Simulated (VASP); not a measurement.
# BaZrO3 (Pm-3m) in VASP: a series of runs

Runs on BaZrO3. Level: PBE. Tasks: single point.

Everything below comes from runs of VASP 6.6.1. Logs are shortened: lines on timing, memory, paths and dates and some standing lists are left out, and cuts for length are marked.

## Step 1: The cell of the first run

The structure is cubic, space group Pm-3m (No. 221). The conventional cell has a = 4.227 Å, b = 4.227 Å, c = 4.227 Å, α = 90.00°, β = 90.00°, γ = 90.00°. Ba (site symmetry m-3m) has 12 O at 2.99 Å and 8 Zr at 3.66 Å within 3.9 Å. Within 2.8 Å of Zr (site symmetry m-3m) lie 6 O at 2.11 Å. O (site symmetry 4/mmm) has 2 Zr at 2.11 Å within 2.8 Å.

## Step 2: Single point, PBE

The input, INCAR:

```
SYSTEM = BaZrO3
PREC = Accurate ; ENCUT = 600
EDIFF = 1E-6 ; ISMEAR = 0
SIGMA = 0.02 ; LREAL = .FALSE.
LASPH = .TRUE. ; NELM = 120
ALGO = Normal ; ISIF = 2
LWAVE = .FALSE. ; LCHARG = .FALSE.
GGA = PE ; NBANDS = 28
GGA_COMPAT = .FALSE.
```

The input, KPOINTS:

```
regular mesh
0
G
  6 6 6
  0 0 0
```

The input, POSCAR:

```
BaZrO3
1.0
    4.2271626534      0.0000000000      0.0000000000
    0.0000000000      4.2271626534      0.0000000000
    0.0000000000      0.0000000000      4.2271626534
Ba Zr O
1 1 3
Direct
    0.0000000000      0.0000000000      0.0000000000
    0.5000000000      0.5000000000      0.5000000000
    0.0000000000      0.5000000000      0.5000000000
    0.5000000000      0.0000000000      0.5000000000
    0.5000000000      0.5000000000      0.0000000000
```

Potentials or basis: VASP PAW PBE potentials, release 64 (Ba_sv, Zr_sv, O).

On the command line:

```
$ cat potpaw_PBE.64/Ba_sv/POTCAR potpaw_PBE.64/Zr_sv/POTCAR potpaw_PBE.64/O/POTCAR > POTCAR
$ mpirun -np 1 vasp_std > vasp.out
```

OUTCAR:

```text
SYSTEM = BaZrO3
   PREC = Accurate
   ENCUT = 600
   EDIFF = 1E-6
   ISMEAR = 0
   LREAL = .FALSE.
   LASPH = .TRUE.
   NELM = 120
   ISIF = 2
   GGA = PE

 ion  position               nearest neighbor table
   1  0.000  0.000  0.000-   3 2.99   4 2.99   5 2.99   3 2.99   4 2.99   3 2.99   5 2.99   3 2.99
                             4 2.99   5 2.99   4 2.99   5 2.99   2 3.66   2 3.66   2 3.66   2 3.66
   2  0.500  0.500  0.500-   3 2.11   4 2.11   5 2.11   5 2.11   4 2.11   3 2.11   1 3.66   1 3.66
                             1 3.66   1 3.66   1 3.66   1 3.66   1 3.66   1 3.66
   3  0.000  0.500  0.500-   2 2.11   2 2.11   1 2.99   1 2.99   1 2.99   1 2.99
   4  0.500  0.000  0.500-   2 2.11   2 2.11   1 2.99   1 2.99   1 2.99   1 2.99
   5  0.500  0.500  0.000-   2 2.11   2 2.11   1 2.99   1 2.99   1 2.99   1 2.99

  LATTYP: Found a simple cubic cell.
 ALAT       =     4.2271626534

  Lattice vectors:

 A1 = (   4.2271626534,   0.0000000000,   0.0000000000)
 A2 = (   0.0000000000,   4.2271626534,   0.0000000000)
 A3 = (   0.0000000000,   0.0000000000,   4.2271626534)

Analysis of symmetry for initial positions (statically):
=====================================================================
 Subroutine PRICEL returns:
 Original cell was already a primitive cell.

 Routine SETGRP: Setting up the symmetry group for a
 simple cubic supercell.

 Subroutine GETGRP returns: Found 48 space group operations
 (whereof 48 operations were pure point group operations)
 out of a pool of 48 trial point group operations.

The static configuration has the point symmetry O_h .

Analysis of symmetry for dynamics (positions and initial velocities):
=====================================================================
 Subroutine PRICEL returns:
 Original cell was already a primitive cell.

 Routine SETGRP: Setting up the symmetry group for a
 simple cubic supercell.

 Subroutine GETGRP returns: Found 48 space group operations
 (whereof 48 operations were pure point group operations)
 out of a pool of 48 trial point group operations.

The dynamic configuration has the point symmetry O_h .

 Subroutine INISYM returns: Found 48 space group operations
 (whereof 48 operations are pure point group operations),
 and found     1 'primitive' translations

----------------------------------------------------------------------------------------

                                     Primitive cell

  volume of cell :      75.5348

  direct lattice vectors                    reciprocal lattice vectors
     4.227162653  0.000000000  0.000000000     0.236565300  0.000000000  0.000000000
     0.000000000  4.227162653  0.000000000     0.000000000  0.236565300  0.000000000
     0.000000000  0.000000000  4.227162653     0.000000000  0.000000000  0.236565300

  length of vectors
     4.227162653  4.227162653  4.227162653     0.236565300  0.236565300  0.236565300

  position of ions in fractional coordinates (direct lattice)
     0.000000000  0.000000000  0.000000000
     0.500000000  0.500000000  0.500000000
     0.000000000  0.500000000  0.500000000
     0.500000000  0.000000000  0.500000000
     0.500000000  0.500000000  0.000000000

  ion indices of the primitive-cell ions
   primitive index   ion index
                 1           1
                 2           2
                 3           3
                 4           4
                 5           5

----------------------------------------------------------------------------------------

 KPOINTS: regular mesh

Automatic generation of k-mesh.
 Grid dimensions read from file:
 generate k-points for:    6    6    6

 Generating k-lattice:

  Cartesian coordinates                     Fractional coordinates (reciprocal lattice)
     0.039427550  0.000000000  0.000000000     0.166666667  0.000000000  0.000000000
     0.000000000  0.039427550  0.000000000     0.000000000  0.166666667  0.000000000
     0.000000000  0.000000000  0.039427550     0.000000000  0.000000000  0.166666667

  Length of vectors
     0.039427550  0.039427550  0.039427550

  Shift w.r.t. Gamma in fractional coordinates (k-lattice)
     0.000000000  0.000000000  0.000000000

 Subroutine IBZKPT returns following result:
 ===========================================

 Found     20 irreducible k-points:

 Following reciprocal coordinates:
            Coordinates               Weight
  0.000000  0.000000  0.000000      1.000000
  0.166667  0.000000  0.000000      6.000000
  0.333333  0.000000  0.000000      6.000000
  0.500000  0.000000  0.000000      3.000000
  0.166667  0.166667  0.000000     12.000000
  0.333333  0.166667  0.000000     24.000000
[... 12 lines left out ...]
  0.500000  0.500000  0.333333      6.000000
  0.500000  0.500000  0.500000      1.000000
   k-points           NKPTS =     20   k-points in BZ     NKDIM =     20   number of bands    NBANDS=     28
   number of dos      NEDOS =    301   number of ions     NIONS =      5
   total plane-waves  NPLWV =  46656
   dimension x,y,z NGX =    36 NGY =   36 NGZ =   36
   dimension x,y,z NGXF=    72 NGYF=   72 NGZF=   72
   ions per type =               1   1   3
   NGX,Y,Z   is equivalent  to a cutoff of  14.16, 14.16, 14.16 a.u.
   NGXF,Y,Z  is equivalent  to a cutoff of  28.32, 28.32, 28.32 a.u.
 SYSTEM =  BaZrO3
   PREC   = accura    normal or accurate (medium, high low for compatibility)
   ISTART =      0    job   : 0-new  1-cont  2-samecut
   ICHARG =      2    charge: 1-file 2-atom 10-const
   ISPIN  =      1    spin polarized calculation?
   LNONCOLLINEAR =      F non collinear calculations
   LSORBIT =      F    spin-orbit coupling
   LASPH  =      T    aspherical Exc in radial PAW
   ENCUT  =  600.0 eV  44.10 Ry    6.64 a.u.   8.44  8.44  8.44*2*pi/ulx,y,z
   NELM   =    120;   NELMIN=  2; NELMDL= -5     # of ELM steps
   EDIFF  = 0.1E-05   stopping-criterion for ELM
   LREAL  =      F    real-space projection
   EDIFFG = 0.1E-04   stopping-criterion for IOM
   NSW    =      0    number of steps for IOM
   IBRION =     -1    ionic relax: 0-MD 1-quasi-New 2-CG
   NFREE  =      0    steps in history (QN), initial steepest desc. (CG)
   ISIF   =      2    stress and relaxation
   ISYM   =      2    0-nonsym 1-usesym 2-fastsym
   POTIM  = 0.5000    time-step for ionic-motion
   TEBEG  =    0.0;   TEEND  =   0.0 temperature during run
   PSTRESS=    0.0 pullay stress
   NELECT =      40.0000    total number of electrons
   NUPDOWN=      -1.0000    fix difference up-down
   EMIN   =  10.00;   EMAX   =-10.00  energy-range for DOS
   EFERMI =   0.00;   METHOD = LEGACY
   ISMEAR =     0;   SIGMA  =   0.02  broadening in eV -4-tet -1-fermi 0-gaus
   EFERMI_NEDOS =   21; number of points for ismear=-14 and -15
   IALGO  =     38    algorithm
   IMIX   =      4    mixing-type and parameters
     AMIX     =   0.40;   BMIX     =  1.00
     AMIX_MAG =   1.60;   BMIX_MAG =  1.00
  volume/ion in A,a.u.               =      15.11       101.95
  Fermi-wavevector in a.u.,A,eV,Ry     =   1.324481  2.502907 23.868034  1.754251
  Thomas-Fermi vector in A             =   2.454013
   LORBIT       =      0    0 simple, 1 ext, 2 COOP (PROOUT), +10 PAW based schemes
   GGA     = PE    functional components
   LHFCALC =     F    Hartree Fock is set to
   AEXX    =    0.0000 exact exchange contribution
   IVDW    =     0    specifies the selected vdW correction
   LEPSILON=     F    determine dielectric tensor
   LRPA    =     F    only Hartree local field effects (RPA)
 non-spin polarized calculation
 Gauss-broadening in eV      SIGMA  =   0.02
  energy-cutoff  :      600.00
  volume of cell :       75.53
 maximum number of plane-waves:      2560
 NGX is ok and might be reduce to    36
   NGX = 17   NGY = 17   NGZ = 17

 number of electron      40.0000022 magnetization

 Free energy of the ion-electron system (eV)
  ---------------------------------------------------
  ext. energy  EPLUGINS =         0.00000000
  ---------------------------------------------------
  free energy    TOTEN  =       -41.73100250 eV

  energy without entropy =      -41.73100250  energy(sigma->0) =      -41.73100250

 E-fermi :   3.7988     XC(G=0): -10.6426

 val. band max:        3.6075900189   @ k =   0.5000   0.5000   0.5000
 cond. band min:       6.7408650266   @ k =   0.0000   0.0000   0.0000
 fundamental gap:      3.1332750076
 Fermi energy:         3.7987659039

 k-point     1 :       0.0000    0.0000    0.0000
  band No.  band energies     occupation
      1     -43.5713      2.00000
      2     -21.7866      2.00000
      3     -21.6987      2.00000
      4     -21.6987      2.00000
      5     -21.6987      2.00000
      6     -12.7190      2.00000
[... 20 lines left out ...]
     27      10.7875      0.00000
     28      10.7875      0.00000

 k-point     2 :       0.1667    0.0000    0.0000
  band No.  band energies     occupation
      1     -43.5705      2.00000
      2     -21.8700      2.00000
      3     -21.6972      2.00000
      4     -21.6972      2.00000
      5     -21.6581      2.00000
      6     -12.7188      2.00000
[... 20 lines left out ...]
     27      10.7880      0.00000
     28      11.6189      0.00000

 k-point     3 :       0.3333    0.0000    0.0000
  band No.  band energies     occupation
      1     -43.5691      2.00000
      2     -21.9933      2.00000
      3     -21.6942      2.00000
      4     -21.6942      2.00000
      5     -21.6166      2.00000
      6     -12.8076      2.00000
[... 20 lines left out ...]
     27      11.0942      0.00000
     28      11.1900      0.00000

 k-point     4 :       0.5000    0.0000    0.0000
  band No.  band energies     occupation
      1     -43.5684      2.00000
      2     -22.0486      2.00000
      3     -21.6927      2.00000
      4     -21.6927      2.00000
      5     -21.6002      2.00000
      6     -12.8604      2.00000
[... 454 lines left out ...]
     27      11.7150      0.00000
     28      12.3854      0.00000

 k-point    19 :       0.5000    0.5000    0.3333
  band No.  band energies     occupation
      1     -43.5634      2.00000
      2     -21.9067      2.00000
      3     -21.9067      2.00000
      4     -21.8522      2.00000
      5     -21.6806      2.00000
      6     -11.8367      2.00000
[... 20 lines left out ...]
     27      11.9696      0.00000
     28      12.7008      0.00000

 k-point    20 :       0.5000    0.5000    0.5000
  band No.  band energies     occupation
      1     -43.5627      2.00000
      2     -21.9046      2.00000
      3     -21.9046      2.00000
      4     -21.9046      2.00000
      5     -21.6726      2.00000
      6     -11.5781      2.00000
[... 20 lines left out ...]
     27      12.5848      0.00000
     28      12.5848      0.00000

------------------------ aborting loop because EDIFF is reached ----------------------------------------

  FORCE on cell =-STRESS in cart. coord.  units (eV):
  Direction    XX          YY          ZZ          XY          YZ          ZX
  --------------------------------------------------------------------------------------
  -------------------------------------------------------------------------------------
  Total        0.3737122      0.3737122      0.3737122      0.0000000      0.0000000      0.0000000
  in kB        7.9268559      7.9268559      7.9268559      0.0000000      0.0000000      0.0000000
  external PRESSURE =       7.9268559 kB  Pullay stress =       0.0000000 kB

 VOLUME and BASIS-vectors are now :
 -----------------------------------------------------------------------------
  energy-cutoff  :      600.00
  volume of cell :       75.53
      direct lattice vectors                 reciprocal lattice vectors
     4.227162653  0.000000000  0.000000000     0.236565300  0.000000000  0.000000000
     0.000000000  4.227162653  0.000000000     0.000000000  0.236565300  0.000000000
     0.000000000  0.000000000  4.227162653     0.000000000  0.000000000  0.236565300

 POSITION                                       TOTAL-FORCE (eV/Angst)
 -----------------------------------------------------------------------------------
      0.00000      0.00000      0.00000         0.000000      0.000000      0.000000
      2.11358      2.11358      2.11358         0.000000      0.000000      0.000000
      0.00000      2.11358      2.11358         0.000000      0.000000      0.000000
      2.11358      0.00000      2.11358         0.000000      0.000000      0.000000
      2.11358      2.11358      0.00000         0.000000      0.000000      0.000000
 -----------------------------------------------------------------------------------
    total drift:                                0.000000      0.000000      0.000000

  FREE ENERGIE OF THE ION-ELECTRON SYSTEM (eV)
  ---------------------------------------------------
  free  energy   TOTEN  =       -41.7310025001 eV

  energy  without entropy=      -41.7310025001  energy(sigma->0) =      -41.73100250
```

Wall time 36 s (1 thread of Intel Xeon 8481C, shared host); peak memory 0.23 GiB.

What came out:

```yaml
Free_energy: -41.7310 eV
Pressure: 0.8 GPa
Band_gap_on_the_k_mesh: 3.13 eV (least direct gap 3.38 eV)
```

Levels at points of the mesh, in eV from the valence-band top:
| k point | band 18 | band 19 | band 20 | band 21 | band 22 | band 23 |
| --- | --- | --- | --- | --- | --- | --- |
| (0.00, 0.00, 0.00) | -0.25 | -0.25 | -0.25 | 3.13 | 3.13 | 3.13 |
| (0.50, 0.00, 0.00) | -1.61 | -0.49 | -0.49 | 3.55 | 5.54 | 5.54 |
| (0.50, 0.50, 0.00) | -0.93 | -0.85 | -0.07 | 5.52 | 5.52 | 6.31 |
| (0.50, 0.50, 0.50) | 0.00 | 0.00 | 0.00 | 5.88 | 5.88 | 5.88 |

Caveat: spin-orbit coupling is left out, which moves the levels of the heavy elements. A k mesh can miss the band edges.

[end of part 1 of 2]
